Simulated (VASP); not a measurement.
# Mg16O17 (a cell with a defect) in VASP: single point with PBE

Aim: the single point of Mg16O17 (a cell with a defect) with PBE.

All numbers are computed with VASP 6.6.1; they aren't measurements. Logs are shortened: lines on timing, memory, paths and dates and some standing lists are left out, and cuts for length are marked.

## (1) The cell of the first run

The cell holds a defect, 33 atoms: a = 7.369 Å, b = 7.369 Å, c = 7.369 Å, α = 109.47°, β = 109.47°, γ = 109.47°.

## (2) Single point, PBE

Input file INCAR:

```
SYSTEM = Mg16O17
PREC = Accurate ; ENCUT = 520
EDIFF = 1E-6 ; ISMEAR = -1
SIGMA = 0.01 ; LREAL = Auto
LASPH = .True. ; NELM = 120
ALGO = Normal ; ISIF = 2
LWAVE = .False. ; LCHARG = .False.
GGA = PE ; NELECT = 136.0
NBANDS = 89 ; GGA_COMPAT = .False.
```

Input file KPOINTS:

```
Automatic mesh
0
Gamma
  1 1 1
  0.25 0.25 0.25
```

Input file POSCAR:

```
Mg16O17
1.0
   -4.2543812303      4.2543812303      4.2543812303
    4.2543812303     -4.2543812303      4.2543812303
    4.2543812303      4.2543812303     -4.2543812303
Mg O
16 17
Direct
    0.0041040676      0.0053851276      0.0048465078
    0.0039163234      0.2595981513      0.7522045079
    0.0061818782      0.5003431027      0.4998641930
    0.0039602634      0.7528081972      0.2592072002
    0.2584270820      0.0050865727      0.7522128933
    0.2447176585      0.2458629934      0.4976817307
    0.2445800893      0.4981785358      0.2452404514
    0.2584964871      0.7527504973      0.0046307291
    0.4991991360      0.0072967872      0.4998917853
    0.4969946086      0.2457826244      0.2452810027
    0.4991752899      0.5003490400      0.0067033210
    0.4990394259      0.7528977151      0.7522823524
    0.7515691201      0.0051013451      0.2592215287
    0.7515201236      0.2596815678      0.0046567340
    0.7517036517      0.5001347198      0.7522967564
    0.7513890742      0.7524884467      0.4994828993
    0.0081152764      0.0092832465      0.5144399101
   -0.0106600554      0.2471139316      0.2465826690
    0.0081431564      0.5149576904      0.0088099616
    0.0675626687      0.7526655074      0.7522124633
    0.2459429552     -0.0094135386      0.2466343536
    0.2458994749      0.2471150776     -0.0100413541
    0.2572405151      0.4961266564      0.7521916135
    0.2571770201      0.7527538697      0.4956271189
    0.5137663935      0.0093360703      0.0088555035
    0.4949859078      0.2583434436      0.7522119392
    0.4355781822      0.4368042616      0.4361329954
    0.4949558354      0.7527608419      0.2578421154
    0.7515349383      0.0687035606      0.7523296815
    0.7516017690      0.2583699014      0.4957068912
    0.7515351622      0.4961136744      0.2578209193
    0.7515733488      0.7527713575      0.0682320821
    0.7515819560      0.7526767298      0.7522150468
```

Potentials or basis: VASP PAW PBE potentials, release 64 (Mg, O).

Started as:

```bash
$ cat potpaw_PBE.64/Mg/POTCAR potpaw_PBE.64/O/POTCAR > POTCAR
$ mpirun -np 1 vasp_std > vasp.out
```

OUTCAR:

```text
SYSTEM = Mg16O17
   PREC = Accurate
   ENCUT = 520
   EDIFF = 1E-6
   ISMEAR = -1
   LREAL = Auto
   LASPH = .True.
   NELM = 120
   ISIF = 2
   GGA = PE
   NELECT = 136.0

 ion  position               nearest neighbor table
   1  0.004  0.005  0.005-  33 1.86  18 2.12  22 2.12  21 2.12  29 2.45  32 2.45  20 2.45   7 2.97
                             6 2.97  10 2.97  12 3.04  15 3.04  16 3.04   2 3.05  14 3.05  13 3.05
   2  0.004  0.260  0.752-  29 1.92  23 2.09  22 2.10  17 2.10  30 2.16  19 2.16  15 2.97  13 2.97
                             7 2.97   3 2.97   8 2.97  11 2.98   6 2.98   9 3.04  14 3.04   1 3.05
   3  0.006  0.500  0.500-  20 1.92  18 2.09  30 2.10  31 2.10  23 2.16  24 2.16  12 2.97   6 2.97
                             7 2.97   2 2.97   4 2.97  14 2.98  13 2.98   5 3.04   8 3.04  15 3.05
   4  0.004  0.753  0.259-  32 1.92  24 2.09  21 2.10  19 2.10  17 2.16  31 2.16  16 2.97   5 2.97
                             6 2.97   3 2.97  14 2.97   9 2.98   7 2.98  13 3.04  11 3.04  15 3.05
   5  0.258  0.005  0.752-  20 1.92  26 2.09  17 2.10  22 2.10  24 2.16  25 2.16  12 2.97   4 2.97
                            10 2.97   9 2.97  14 2.97  11 2.98   6 2.98   3 3.04   8 3.04   1 3.05
   6  0.245  0.246  0.498-  27 1.92  17 2.09  23 2.10  26 2.10  21 2.16  18 2.16   1 2.97   3 2.97
                             9 2.97   4 2.97  13 2.97   5 2.98   2 2.98  10 3.04   7 3.04  15 3.05
   7  0.245  0.498  0.245-  27 1.92  19 2.09  28 2.10  24 2.10  18 2.16  22 2.16   1 2.97   3 2.97
                             2 2.97  14 2.97  11 2.97   8 2.98   4 2.98   6 3.04  10 3.04  16 3.05
   8  0.258  0.753  0.005-  20 1.92  28 2.09  19 2.10  21 2.10  25 2.16  23 2.16  12 2.97  10 2.97
                            13 2.97  11 2.97   2 2.97   7 2.98   9 2.98   5 3.04   3 3.04  15 3.05
   9  0.499  0.007  0.500-  29 1.92  21 2.09  24 2.10  28 2.10  26 2.16  30 2.16  15 2.97  13 2.97
[... 16 lines left out ...]
  18  0.989  0.247  0.247-   3 2.09  14 2.10  13 2.10   1 2.12   7 2.16   6 2.16
  19  0.008  0.515  0.009-   7 2.09   8 2.10   4 2.10  15 2.12   2 2.16  14 2.16
  20  0.068  0.753  0.752-   3 1.92   8 1.92   5 1.92  15 2.45  16 2.45   1 2.45
  21  0.246  0.991  0.247-   9 2.09   4 2.10   8 2.10   1 2.12   6 2.16  10 2.16
  22  0.246  0.247  0.990-  11 2.09   2 2.10   5 2.10   1 2.12   7 2.16  10 2.16
[... 8 lines left out ...]
  31  0.752  0.496  0.258-  14 2.09  10 2.10   3 2.10  16 2.12  11 2.16   4 2.16
  32  0.752  0.753  0.068-  13 1.92  11 1.92   4 1.92   1 2.45  12 2.45  15 2.45
  33  0.752  0.753  0.752-  16 1.86  15 1.86   1 1.86  12 1.86

  LATTYP: Found a body centered cubic cell.
 ALAT       =     8.5087624606

  Lattice vectors:

 A1 = (  -4.2543812303,   4.2543812303,   4.2543812303)
 A2 = (   4.2543812303,  -4.2543812303,   4.2543812303)
 A3 = (   4.2543812303,   4.2543812303,  -4.2543812303)

Analysis of symmetry for initial positions (statically):
=====================================================================
 Subroutine PRICEL returns:
 Original cell was already a primitive cell.

 Routine SETGRP: Setting up the symmetry group for a
 body centered cubic supercell.

 Subroutine GETGRP returns: Found  1 space group operations
 (whereof  1 operations were pure point group operations)
 out of a pool of 48 trial point group operations.

The static configuration has the point symmetry C_1 .

Analysis of symmetry for dynamics (positions and initial velocities):
=====================================================================
 Subroutine PRICEL returns:
 Original cell was already a primitive cell.

 Routine SETGRP: Setting up the symmetry group for a
 body centered cubic supercell.

 Subroutine GETGRP returns: Found  1 space group operations
 (whereof  1 operations were pure point group operations)
 out of a pool of 48 trial point group operations.

The dynamic configuration has the point symmetry C_1 .

 Subroutine INISYM returns: Found  1 space group operations
 (whereof  1 operations are pure point group operations),
 and found     1 'primitive' translations

----------------------------------------------------------------------------------------

                                     Primitive cell

  volume of cell :     308.0131

  direct lattice vectors                    reciprocal lattice vectors
    -4.254381230  4.254381230  4.254381230     0.000000000  0.117525904  0.117525904
     4.254381230 -4.254381230  4.254381230     0.117525904  0.000000000  0.117525904
     4.254381230  4.254381230 -4.254381230     0.117525904  0.117525904  0.000000000

  length of vectors
     7.368804446  7.368804446  7.368804446     0.166206727  0.166206727  0.166206727

  position of ions in fractional coordinates (direct lattice)
     0.004104068  0.005385128  0.004846508
     0.003916323  0.259598151  0.752204508
     0.006181878  0.500343103  0.499864193
     0.003960263  0.752808197  0.259207200
     0.258427082  0.005086573  0.752212893
     0.244717659  0.245862993  0.497681731
[... 25 lines left out ...]
     0.751573349  0.752771358  0.068232082
     0.751581956  0.752676730  0.752215047

  ion indices of the primitive-cell ions
   primitive index   ion index
                 1           1
                 2           2
                 3           3
                 4           4
                 5           5
                 6           6
[... 25 lines left out ...]
                32          32
                33          33

----------------------------------------------------------------------------------------

 KPOINTS: Automatic mesh

Automatic generation of k-mesh.
 Grid dimensions read from file:
 generate k-points for:    1    1    1

 Generating k-lattice:

  Cartesian coordinates                     Fractional coordinates (reciprocal lattice)
     0.000000000  0.117525904  0.117525904     1.000000000  0.000000000  0.000000000
     0.117525904  0.000000000  0.117525904     0.000000000  1.000000000  0.000000000
     0.117525904  0.117525904  0.000000000     0.000000000  0.000000000  1.000000000

  Length of vectors
     0.166206727  0.166206727  0.166206727

  Shift w.r.t. Gamma in fractional coordinates (k-lattice)
     0.250000000  0.250000000  0.250000000

 Subroutine IBZKPT returns following result:
 ===========================================

 Found      1 irreducible k-points:

 Following reciprocal coordinates:
            Coordinates               Weight
  0.250000  0.250000  0.250000      2.000000
   k-points           NKPTS =      1   k-points in BZ     NKDIM =      1   number of bands    NBANDS=     89
   number of dos      NEDOS =    301   number of ions     NIONS =     33
   total plane-waves  NPLWV = 175616
   dimension x,y,z NGX =    56 NGY =   56 NGZ =   56
   dimension x,y,z NGXF=   112 NGYF=  112 NGZF=  112
   ions per type =              16  17
   NGX,Y,Z   is equivalent  to a cutoff of  12.63, 12.63, 12.63 a.u.
   NGXF,Y,Z  is equivalent  to a cutoff of  25.27, 25.27, 25.27 a.u.
 SYSTEM =  Mg16O17
   PREC   = accura    normal or accurate (medium, high low for compatibility)
   ISTART =      0    job   : 0-new  1-cont  2-samecut
   ICHARG =      2    charge: 1-file 2-atom 10-const
   ISPIN  =      1    spin polarized calculation?
   LNONCOLLINEAR =      F non collinear calculations
   LSORBIT =      F    spin-orbit coupling
   LASPH  =      T    aspherical Exc in radial PAW
   ENCUT  =  520.0 eV  38.22 Ry    6.18 a.u.  13.70 13.70 13.70*2*pi/ulx,y,z
   NELM   =    120;   NELMIN=  2; NELMDL= -5     # of ELM steps
   EDIFF  = 0.1E-05   stopping-criterion for ELM
   LREAL  =      T    real-space projection
   EDIFFG = 0.1E-04   stopping-criterion for IOM
   NSW    =      0    number of steps for IOM
   IBRION =     -1    ionic relax: 0-MD 1-quasi-New 2-CG
   NFREE  =      0    steps in history (QN), initial steepest desc. (CG)
   ISIF   =      2    stress and relaxation
   ISYM   =      2    0-nonsym 1-usesym 2-fastsym
   POTIM  = 0.5000    time-step for ionic-motion
   TEBEG  =    0.0;   TEEND  =   0.0 temperature during run
   PSTRESS=    0.0 pullay stress
   NELECT =     136.0000    total number of electrons
   NUPDOWN=      -1.0000    fix difference up-down
   EMIN   =  10.00;   EMAX   =-10.00  energy-range for DOS
   EFERMI =   0.00;   METHOD = LEGACY
   ISMEAR =    -1;   SIGMA  =   0.01  broadening in eV -4-tet -1-fermi 0-gaus
   EFERMI_NEDOS =   21; number of points for ismear=-14 and -15
   IALGO  =     38    algorithm
   IMIX   =      4    mixing-type and parameters
     AMIX     =   0.40;   BMIX     =  1.00
     AMIX_MAG =   1.60;   BMIX_MAG =  1.00
  volume/ion in A,a.u.               =       9.33        62.99
  Fermi-wavevector in a.u.,A,eV,Ry     =   1.246612  2.355756 21.144027  1.554042
  Thomas-Fermi vector in A             =   2.380782
   LORBIT       =      0    0 simple, 1 ext, 2 COOP (PROOUT), +10 PAW based schemes
   GGA     = PE    functional components
   LHFCALC =     F    Hartree Fock is set to
   AEXX    =    0.0000 exact exchange contribution
   IVDW    =     0    specifies the selected vdW correction
   LEPSILON=     F    determine dielectric tensor
   LRPA    =     F    only Hartree local field effects (RPA)
 non-spin polarized calculation
  energy-cutoff  :      520.00
  volume of cell :      308.01
 maximum number of plane-waves:      8280
 NGX is ok and might be reduce to    54

 number of electron     135.9999999 magnetization

 Free energy of the ion-electron system (eV)
  ---------------------------------------------------
  ext. energy  EPLUGINS =         0.00000000
  ---------------------------------------------------
  free energy    TOTEN  =      -180.73783233 eV

  energy without entropy =     -180.73783233  energy(sigma->0) =     -180.73783233

 E-fermi :   5.1739     XC(G=0): -11.1370

 val. band max:        4.8988269296   @ k =   0.2500   0.2500   0.2500
 cond. band min:       9.9174310961   @ k =   0.2500   0.2500   0.2500
 fundamental gap:      5.0186041665
 Fermi energy:         5.1739264688

 k-point     1 :       0.2500    0.2500    0.2500
  band No.  band energies     occupation
      1     -13.7523      2.00000
      2     -13.7520      2.00000
      3     -13.7513      2.00000
      4     -13.4305      2.00000
      5     -12.9975      2.00000
      6     -12.9972      2.00000
[... 72 lines left out ...]
     79      12.6496      0.00000
     80      12.6505      0.00000
 [bands above 80 left out]

------------------------ aborting loop because EDIFF is reached ----------------------------------------

  FORCE on cell =-STRESS in cart. coord.  units (eV):
  Direction    XX          YY          ZZ          XY          YZ          ZX
  --------------------------------------------------------------------------------------
  -------------------------------------------------------------------------------------
  Total       37.2757654     37.2479966     37.1839835      0.0024502      0.0059969      0.0010214
  in kB      193.8955979    193.7511544    193.4181801      0.0127449      0.0311936      0.0053128
  external PRESSURE =     193.6883108 kB  Pullay stress =       0.0000000 kB

 VOLUME and BASIS-vectors are now :
 -----------------------------------------------------------------------------
  energy-cutoff  :      520.00
  volume of cell :      308.01
      direct lattice vectors                 reciprocal lattice vectors
    -4.254381230  4.254381230  4.254381230     0.000000000  0.117525904  0.117525904
     4.254381230 -4.254381230  4.254381230     0.117525904  0.000000000  0.117525904
     4.254381230  4.254381230 -4.254381230     0.117525904  0.117525904  0.000000000

 POSITION                                       TOTAL-FORCE (eV/Angst)
 -----------------------------------------------------------------------------------
      0.02607      0.01517      0.01975        -0.005142     -0.003312     -0.003841
      4.28793      2.11240     -2.07907        -0.004242      0.004472     -0.006185
      4.22896      0.02426      0.02834         0.005727     -0.006975     -0.005647
      4.28865     -2.08312      2.11682        -0.005952     -0.005008      0.003064
      2.12239      4.27801     -2.07911         0.004682     -0.005070     -0.003770
      2.12220      2.11246     -0.03021         0.004798      0.004479      0.005692
[... 25 lines left out ...]
      0.29538      0.28519      6.10977         0.007437      0.004529     -0.005395
      3.20487      3.19555      3.19948         0.000289     -0.000160     -0.003365
 -----------------------------------------------------------------------------------
    total drift:                                0.006339      0.009366      0.007345

  FREE ENERGIE OF THE ION-ELECTRON SYSTEM (eV)
  ---------------------------------------------------
  free  energy   TOTEN  =      -180.7378323276 eV

  energy  without entropy=     -180.7378323276  energy(sigma->0) =     -180.73783233
```

It took 1.8 min on 1 thread of Intel Xeon 8481C, shared host; peak memory 0.4 GiB.

What came out:

```
Free energy   : -180.7378 eV
Largest force : 0.017 eV/Å
```

Forces on the atoms (eV/Å):
```
Mg  -0.005 -0.003 -0.004
Mg  -0.004  0.004 -0.006
Mg   0.006 -0.007 -0.006
Mg  -0.006 -0.005  0.003
Mg   0.005 -0.005 -0.004
Mg   0.005  0.004  0.006
Mg   0.005  0.007  0.006
Mg   0.003 -0.005 -0.004
Mg  -0.005  0.005 -0.004
Mg   0.004  0.006  0.004
Mg  -0.004 -0.005  0.004
Mg  -0.007  0.004  0.000
Mg  -0.005 -0.006  0.005
Mg  -0.006  0.004 -0.003
Mg   0.003 -0.005  0.003
Mg   0.003  0.003 -0.001
O   -0.004 -0.003  0.013
O    0.012  0.009  0.006
O   -0.004  0.012 -0.004
O   -0.005  0.005  0.007
O    0.006  0.009  0.007
O    0.004  0.008  0.009
O    0.008 -0.009 -0.012
O    0.005 -0.010 -0.005
O    0.010 -0.003 -0.003
O   -0.003  0.002 -0.011
O   -0.007 -0.005 -0.007
O   -0.005 -0.010  0.004
O    0.005 -0.005  0.006
O   -0.012  0.003 -0.005
O   -0.010 -0.005  0.006
O    0.007  0.005 -0.005
O    0.000  0.000 -0.003
```

Caveat: the k points lie up to 1.04 Å⁻¹ apart, too coarse for converged energies, forces and pressures; the cell carries a net charge on a neutralising background, which shifts energy and pressure; the cell is charged against a uniform background, so pressure and absolute levels hang on convention.
